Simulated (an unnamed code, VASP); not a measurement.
## Ba in VASP and in the unnamed code

```
Ba
1.0
     1.87680   -3.50400    0.00000
     1.87680    3.50400    0.00000
     0.00000    0.00000    5.47200
Ba
1
Direct
  0.00000 0.00000 0.00000
```

Change from the starting cell: strain -0.040 along x and y, -0.040 along z, atoms carried along.

Alike in both runs: task single point; functional PBEsol; k mesh 14 × 14 × 8; occupations gaussian, width 0.15 eV; no spin polarisation.

|  | VASP | unnamed code |
| --- | --- | --- |
| version | VASP 6.6.1 | unnamed code |
| potentials or method | VASP PAW PBE potentials, release 64 (Ba_sv) | scalar-relativistic, plane waves, PAW |
| plane-wave cutoff (eV) | 500 | 420 |
| valence electrons in the cell | 10 | 10 |

|  | VASP | unnamed code | unnamed code less VASP |
| --- | --- | --- | --- |
| gap on the k mesh at the Fermi level (eV) | none | none | - |
| pressure (GPa) | 0.6 | 0.5 | -0.09 |
| traceless stress, the component that is largest in VASP (GPa) | -3.56 | -3.47 | +0.094 |

VASP's potentials were made for PBE, not for PBEsol. A gap of «none» marks a metal or a gap that the smearing closes.

Neither program's run includes spin-orbit coupling.

How long it took:

|  | VASP | unnamed code |
| --- | --- | --- |
| wall time | not given | 17 s |
| run on | 1 core | 1 thread |
| processor | Intel Xeon 8259CL | Arm Neoverse V1 |
| launch command | `mpirun -np 1 vasp_std > vasp.out` | `dft run input.yaml --threads 1 --pin off --max-ram 2560MiB --backend cpu --events-out ev --progress --plain --runs-dir out` |

Each time is that of a single run on a shared host, so it is rough. A time includes anything else that the run computed. The unnamed code was a development build. These times show the scale of the cost.
